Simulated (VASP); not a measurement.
Set up this calculation in VASP 6.6.1, as the native input.

```yaml
Task: single point
Functional: PBE
Potentials_or_basis: VASP PAW PBE potentials, release 64 (Au)
Cutoff: 500 eV
k_mesh: 18 × 18 × 10
Occupations: fermi-dirac, width 0.05 eV
Spin: no spin polarisation
Dipole_correction: no
Further_INCAR_settings: ALGO = Normal; EDIFF = 1e-06; NBANDS = 18
```

The structure of Au lies in POSCAR:

```
Au
1.0
    2.8407997153      0.0000000000      0.0000000000
   -1.4203998576      2.4602047205      0.0000000000
    0.0000000000      0.0000000000      4.7803802105
Au
2
Direct
    0.3333333333      0.6666666667      0.7500000000
    0.6666666667      0.3333333333      0.2500000000
```

This isn't the form of Au at room conditions, which is fcc.

The input as run:

INCAR

```
SYSTEM = Au
PREC = Accurate ; ENCUT = 500
EDIFF = 1E-6 ; ISMEAR = -1
SIGMA = 0.05 ; LREAL = .False.
LASPH = .True. ; NELM = 120
ALGO = Normal ; ISIF = 2
LWAVE = .False. ; LCHARG = .True.
GGA = PE ; LELF = .True.
LVHAR = .True. ; NBANDS = 18
GGA_COMPAT = .False.
```

KPOINTS

```
Automatic mesh
0
Gamma
  18 18 10
  0 0 0
```

Potentials or basis: VASP PAW PBE potentials, release 64 (Au).

Launch:

```console
$ cat potpaw_PBE.64/Au/POTCAR > POTCAR
$ mpirun -np 1 vasp_std > vasp.out
```

It gave:

The pressure is 12.5 GPa and the band gap on the k mesh is zero (bands 11 and 12 overlap by 7.14 eV).

Caveat: the cell stands under pressure; spin-orbit coupling is left out, which moves the levels of the heavy elements.

Wall time 59 s on 1 thread of Intel Xeon 8259CL, with other jobs on the host, peak memory 0.24 GiB.
